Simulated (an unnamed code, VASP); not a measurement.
# AlAs in VASP and in the unnamed code

```
Al As
1.0
     0.00000    2.81438    2.81438
     2.81438    0.00000    2.81438
     2.81438    2.81438    0.00000
Al As
1 1
Direct
  0.00000 0.00000 0.00000
  0.25000 0.25000 0.25000
```

Alike in both runs: task single point; functional LDA; k mesh 8 × 8 × 8; occupations gaussian, width 0.02 eV; no spin polarisation.

|  | VASP | unnamed code |
| --- | --- | --- |
| version | VASP 6.6.1 | unnamed code |
| potentials or method | VASP PAW LDA potentials, release 64 (Al, As), cutoff 500 eV | scalar-relativistic, plane waves, PAW |
| valence electrons in the cell | 8 | 18 |

VASP gave:

```
gap on the k mesh at the Fermi level (eV) : 1.31
least direct gap on the mesh (eV)         : 2.02
pressure (GPa)                            : 0.4
```

Problem. Estimate the unnamed code's values.

Solution. gap on the k mesh at the Fermi level (eV): 1.32; least direct gap on the mesh (eV): 1.98; pressure (GPa): 0.0.

LDA's correlation is that of Perdew and Zunger in VASP and of Perdew and Wang (1992) in the unnamed code. VASP's potentials hold 8 valence electrons a cell and the unnamed code's 18, so a difference there can come from the potentials and not from the codes.

Cost of the runs:

|  | VASP | unnamed code |
| --- | --- | --- |
| wall time | not given | 1.6 s |
| run on | 1 core | 2 threads |
| processor | Intel Xeon 6975P-C (Granite Rapids) | AMD EPYC 7R13 (Zen 3) |
| launch command | `mpirun -np 1 vasp_std > vasp.out` | `dft run input.yaml --threads 2 --pin off --max-ram 32768MiB --backend cpu --events-out ev --progress --plain --runs-dir out` |

Each time is that of a single run on a host shared with other jobs, which can slow it. A time includes anything else that the run computed. The unnamed code was a development build.
